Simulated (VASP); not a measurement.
# Ga4As3P (P-43m) in VASP: relaxation of cell and atoms with r2SCAN

Aim: the relaxation of cell and atoms of Ga4As3P with r2SCAN.

All numbers are computed with VASP 6.6.1; they aren't measurements. Logs are shortened: lines on timing, memory, paths and dates and some standing lists are left out, and cuts for length are marked.

## (1) The cell of the first run

It takes space group P-43m (No. 215, cubic). Conventional cell: a = 5.683 Å, b = 5.683 Å, c = 5.683 Å, α = 90.00°, β = 90.00°, γ = 90.00°. Within 3.2 Å of P (site symmetry -43m) lie 4 Ga at 2.42 Å. Within 3.2 Å of Ga (site symmetry 3m) lie 1 P at 2.42 Å and 3 As at 2.48 Å. Within 3.3 Å of As (site symmetry -42m) lie 4 Ga at 2.48 Å.

## (2) Relaxation of cell and atoms, r2SCAN

File POSCAR:

```
Ga4As3P
1.0
    5.6828431726      0.0000000000      0.0000000000
    0.0000000000      5.6828431726      0.0000000000
    0.0000000000      0.0000000000      5.6828431726
P Ga As
1 4 3
Direct
    0.0000000000      0.0000000000      0.0000000000
    0.7546177519      0.7546177519      0.7546177519
    0.2453822481      0.2453822481      0.7546177519
    0.2453822481      0.7546177519      0.2453822481
    0.7546177519      0.2453822481      0.2453822481
    0.5000000000      0.5000000000      0.0000000000
    0.5000000000      0.0000000000      0.5000000000
    0.0000000000      0.5000000000      0.5000000000
```

File INCAR.step1:

```
PREC = Accurate
ENCUT = 600
ISMEAR = -1
SIGMA = 0.02
LREAL = False
LASPH = True
NELM = 100
GGA = PE
ALGO = Normal
EDIFF = 1E-4
LWAVE = True
LCHARG = False
```

File INCAR.step2:

```
PREC = Accurate
ENCUT = 600
EDIFF = 1E-6
ISMEAR = -1
SIGMA = 0.02
LREAL = False
LASPH = True
NELM = 100
ALGO = Normal
ISIF = 3
LWAVE = False
LCHARG = False
METAGGA = R2SCAN
LMIXTAU = True
IBRION = 2
NSW = 80
EDIFFG = -0.005
ISTART = 1
```

File KPOINTS:

```
regular mesh
0
Gamma
  4 4 4
```

Potentials or basis: VASP PAW PBE potentials, release 64 (P, Ga_d, As).

Command:

```console
$ cat potpaw_PBE.64/P/POTCAR potpaw_PBE.64/Ga_d/POTCAR potpaw_PBE.64/As/POTCAR > POTCAR
$ cp INCAR.step1 INCAR
$ mpirun -np 1 vasp_std > vasp.out
$ cp INCAR.step2 INCAR
$ mpirun -np 1 vasp_std > vasp.out
```

OUTCAR:

```text
PREC = Accurate
   ENCUT = 600
   EDIFF = 1E-6
   ISMEAR = -1
   LREAL = False
   LASPH = True
   NELM = 100
   ISIF = 3
   METAGGA = R2SCAN
   IBRION = 2
   NSW = 80
   EDIFFG = -0.005
   ISTART = 1

 ion  position               nearest neighbor table
   1  0.000  0.000  0.000-   2 2.42   3 2.42   4 2.42   5 2.42
   2  0.755  0.755  0.755-   1 2.42   6 2.48   7 2.48   8 2.48
   3  0.245  0.245  0.755-   1 2.42   6 2.48   7 2.48   8 2.48
   4  0.245  0.755  0.245-   1 2.42   6 2.48   7 2.48   8 2.48
   5  0.755  0.245  0.245-   1 2.42   6 2.48   7 2.48   8 2.48
   6  0.500  0.500  0.000-   2 2.48   3 2.48   4 2.48   5 2.48
   7  0.500  0.000  0.500-   2 2.48   3 2.48   4 2.48   5 2.48
   8  0.000  0.500  0.500-   2 2.48   3 2.48   4 2.48   5 2.48

  LATTYP: Found a simple cubic cell.
 ALAT       =     5.6828431726

  Lattice vectors:

 A1 = (   5.6828431726,   0.0000000000,   0.0000000000)
 A2 = (   0.0000000000,   5.6828431726,   0.0000000000)
 A3 = (   0.0000000000,   0.0000000000,   5.6828431726)

Analysis of symmetry for initial positions (statically):
=====================================================================
 Subroutine PRICEL returns:
 Original cell was already a primitive cell.

 Routine SETGRP: Setting up the symmetry group for a
 simple cubic supercell.

 Subroutine GETGRP returns: Found 24 space group operations
 (whereof 24 operations were pure point group operations)
 out of a pool of 48 trial point group operations.

The static configuration has the point symmetry T_d .

Analysis of symmetry for dynamics (positions and initial velocities):
=====================================================================
 Subroutine PRICEL returns:
 Original cell was already a primitive cell.

 Routine SETGRP: Setting up the symmetry group for a
 simple cubic supercell.

 Subroutine GETGRP returns: Found 24 space group operations
 (whereof 24 operations were pure point group operations)
 out of a pool of 48 trial point group operations.

The dynamic configuration has the point symmetry T_d .

 Subroutine INISYM returns: Found 24 space group operations
 (whereof 24 operations are pure point group operations),
 and found     1 'primitive' translations

----------------------------------------------------------------------------------------

                                     Primitive cell

  volume of cell :     183.5258

  direct lattice vectors                    reciprocal lattice vectors
     5.682843173  0.000000000  0.000000000     0.175968256  0.000000000  0.000000000
     0.000000000  5.682843173  0.000000000     0.000000000  0.175968256  0.000000000
     0.000000000  0.000000000  5.682843173     0.000000000  0.000000000  0.175968256

  length of vectors
[... 87 lines left out ...]
   POTIM  = 0.5000    time-step for ionic-motion
   TEBEG  =    0.0;   TEEND  =   0.0 temperature during run
   PSTRESS=    0.0 pullay stress
   NELECT =      72.0000    total number of electrons
   NUPDOWN=      -1.0000    fix difference up-down
   EMIN   =  10.00;   EMAX   =-10.00  energy-range for DOS
   EFERMI =   0.00;   METHOD = LEGACY
   ISMEAR =    -1;   SIGMA  =   0.02  broadening in eV -4-tet -1-fermi 0-gaus
   EFERMI_NEDOS =   21; number of points for ismear=-14 and -15
   IALGO  =     38    algorithm
   IMIX   =      4    mixing-type and parameters
     AMIX     =   0.40;   BMIX     =  1.00
     AMIX_MAG =   1.60;   BMIX_MAG =  1.00
  volume/ion in A,a.u.               =      22.94       154.81
  Fermi-wavevector in a.u.,A,eV,Ry     =   1.198450  2.264742 19.541815  1.436283
  Thomas-Fermi vector in A             =   2.334339
   LORBIT       =      0    0 simple, 1 ext, 2 COOP (PROOUT), +10 PAW based schemes
   METAGGA = R2SCAN    functional components
   LHFCALC =     F    Hartree Fock is set to
   AEXX    =    0.0000 exact exchange contribution
   IVDW    =     0    specifies the selected vdW correction
   LEPSILON=     F    determine dielectric tensor
   LRPA    =     F    only Hartree local field effects (RPA)
 conjugate gradient relaxation of ions
 non-spin polarized calculation
  energy-cutoff  :      600.00
  volume of cell :      183.53
 maximum number of plane-waves:      6158
 NGX is ok and might be reduce to    48
   NGX = 23   NGY = 23   NGZ = 23

--------------------------------------- Ionic step        1  -------------------------------------------

 number of electron      71.9999963 magnetization

 Free energy of the ion-electron system (eV)
  ---------------------------------------------------
  ext. energy  EPLUGINS =         0.00000000
  ---------------------------------------------------
  free energy    TOTEN  =      -102.51907420 eV

  energy without entropy =     -102.51907420  energy(sigma->0) =     -102.51907420

------------------------ aborting loop because EDIFF is reached ----------------------------------------

  FORCE on cell =-STRESS in cart. coord.  units (eV):
  Direction    XX          YY          ZZ          XY          YZ          ZX
  --------------------------------------------------------------------------------------
  -------------------------------------------------------------------------------------
  Total       -2.9847234     -2.9847234     -2.9847234     -0.0000000      0.0000000      0.0000000
  in kB      -26.0565949    -26.0565949    -26.0565949     -0.0000000      0.0000000      0.0000000
  external PRESSURE =     -26.0565949 kB  Pullay stress =       0.0000000 kB
[... 29 lines left out ...]
--------------------------------------- Ionic step        2  -------------------------------------------

 number of electron      72.0000053 magnetization

 E-fermi :   4.4780     XC(G=0): -10.3860

 val. band max:        3.9939134324   @ k =   0.0000   0.0000   0.0000
 cond. band min:       5.3844405500   @ k =   0.0000   0.0000   0.0000
 fundamental gap:      1.3905271177
 Fermi energy:         4.4779993343

 k-point     1 :       0.0000    0.0000    0.0000
  band No.  band energies     occupation
      1     -11.3547      2.00000
      2     -11.3547      2.00000
      3     -11.3450      2.00000
      4     -11.2226      2.00000
      5     -11.2226      2.00000
      6     -11.2226      2.00000
[... 658 lines left out ...]
--------------------------------------- Ionic step        7  -------------------------------------------

 number of electron      72.0000030 magnetization

 Free energy of the ion-electron system (eV)
  ---------------------------------------------------
  ext. energy  EPLUGINS =         0.00000000
  ---------------------------------------------------
  free energy    TOTEN  =      -102.57691965 eV

  energy without entropy =     -102.57691965  energy(sigma->0) =     -102.57691965

 E-fermi :   4.2970     XC(G=0): -10.3046

 val. band max:        3.8301208832   @ k =   0.0000   0.0000   0.0000
 cond. band min:       5.0856104584   @ k =   0.0000   0.0000   0.0000
 fundamental gap:      1.2554895752
 Fermi energy:         4.2970131264

 k-point     1 :       0.0000    0.0000    0.0000
  band No.  band energies     occupation
      1     -11.4817      2.00000
      2     -11.4817      2.00000
      3     -11.4715      2.00000
      4     -11.3568      2.00000
      5     -11.3568      2.00000
      6     -11.3568      2.00000
[... 484 lines left out ...]
  FREE ENERGIE OF THE ION-ELECTRON SYSTEM (eV)
  ---------------------------------------------------
  free  energy   TOTEN  =      -102.5769196548 eV

  energy  without entropy=     -102.5769196548  energy(sigma->0) =     -102.57691965

 reached required accuracy - stopping structural energy minimisation
```

OSZICAR.step1:

```text
N       E                     dE             d eps       ncg     rms          rms(c)
DAV:   1     0.647241159221E+03    0.64724E+03   -0.35651E+04   893   0.260E+03
DAV:   2     0.750698631736E+02   -0.57217E+03   -0.55768E+03   892   0.635E+02
DAV:   3    -0.274149896346E+02   -0.10248E+03   -0.97862E+02   994   0.186E+02
DAV:   4    -0.343915618489E+02   -0.69766E+01   -0.69230E+01  1070   0.460E+01
DAV:   5    -0.345897461465E+02   -0.19818E+00   -0.19775E+00  1069   0.762E+00    0.633E+00
DAV:   6    -0.339391922684E+02    0.65055E+00   -0.14473E+00  1250   0.123E+01    0.365E+00
DAV:   7    -0.338738096767E+02    0.65383E-01   -0.61841E-01  1010   0.312E+00    0.142E+00
DAV:   8    -0.338784596187E+02   -0.46499E-02   -0.11437E-01  1130   0.342E+00    0.220E-01
DAV:   9    -0.338780517182E+02    0.40790E-03   -0.17383E-02  1087   0.171E+00    0.880E-02
DAV:  10    -0.338785958160E+02   -0.54410E-03   -0.29612E-03   982   0.400E-01    0.415E-02
DAV:  11    -0.338788072584E+02   -0.21144E-03   -0.49603E-04   954   0.146E-01    0.292E-02
DAV:  12    -0.338788430174E+02   -0.35759E-04   -0.63281E-05   599   0.501E-02
   1 F= -.33878843E+02 E0= -.33878843E+02  d E =-.139341E-06
```

Wall time 25 min (1 thread of Intel Xeon Platinum 8488C (Sapphire Rapids), shared host); peak memory 0.42 GiB.

What came out:

```yaml
Free_energy: -102.5769 eV
Relaxed_volume: 22.09 Å³/atom
Relaxed_cell: a = 5.612 Å, b = 5.612 Å, c = 5.612 Å, α = 90.00°, β = 90.00°, γ = 90.00°
Space_group_after_relaxing_to_0.1_Å: P-43m (No. 215)
Energy_gained_by_relaxing: 7.2 meV/atom
Ionic_steps: 7
Pressure_after_relaxing: 0.0 GPa
Band_gap_on_the_k_mesh: 1.26 eV
```

The path:
| step | energy change (eV) | largest force (eV/Å) | pressure (GPa) | volume (Å³) |
| --- | --- | --- | --- | --- |
| 1 | 0.0000 | 0.0341 | -2.61 | 183.53 |
| 2 | -0.0457 | 0.0072 | 1.35 | 173.79 |
| 3 | -0.0578 | 0.0167 | 0.09 | 176.72 |
| 4 | -0.0578 | 0.0180 | -0.05 | 176.94 |
| 5 | -0.0578 | 0.0079 | -0.05 | 176.94 |
| 6 | -0.0578 | 0.0012 | -0.05 | 176.94 |
| 7 | -0.0578 | 0.0016 | 0.03 | 176.75 |

Final structure:
```
CELL_PARAMETERS angstrom
5.61200 0.00000 0.00000
0.00000 5.61200 0.00000
0.00000 0.00000 5.61200
ATOMIC_POSITIONS crystal
P 0.00000 0.00000 0.00000
Ga 0.75437 0.75437 0.75437
Ga 0.24563 0.24563 0.75437
Ga 0.24563 0.75437 0.24563
Ga 0.75437 0.24563 0.24563
As 0.50000 0.50000 0.00000
As 0.50000 0.00000 0.50000
As 0.00000 0.50000 0.50000
```

Caveat: the PAW data sets were made with another functional, which shifts forces and pressure a little. A k mesh can miss the band edges.
